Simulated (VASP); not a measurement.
A run of VASP 6.6.1:

INCAR

```
PREC = Accurate ; ENCUT = 500
EDIFF = 1E-6 ; ISMEAR = -1
SIGMA = 0.1 ; LREAL = F
LASPH = T ; NELM = 120
ALGO = Normal ; ISIF = 2
LWAVE = F ; LCHARG = F
GGA = PE ; NBANDS = 16
GGA_COMPAT = F
```

The input KPOINTS:

```
Automatic mesh
0
Gamma
  10 10 8
```

Contents of POSCAR:

```
ZrB2
1.0
    3.2321726471      0.0000000000      0.0000000000
   -1.6160863235      2.7991441010      0.0000000000
    0.0000000000      0.0000000000      3.6022921016
Zr B
1 2
Direct
    0.0000000000      0.0000000000      0.0000000000
    0.3333333333      0.6666666667      0.5000000000
    0.6666666667      0.3333333333      0.5000000000
```

Potentials or basis: VASP PAW PBE potentials, release 64 (Zr_sv, B).

Command:

```sh
$ cat potpaw_PBE.64/Zr_sv/POTCAR potpaw_PBE.64/B/POTCAR > POTCAR
$ mpirun -np 1 vasp_std > vasp.out
```

Hardware: 1 thread of Intel Xeon 8481C, on a shared host.

Question: Estimate the wall time of this run.

Answer: Run time: 17 s on 1 thread of Intel Xeon 8481C, on a shared host, peak memory 0.16 GiB. Counts: scf iterations 13, k points 70.
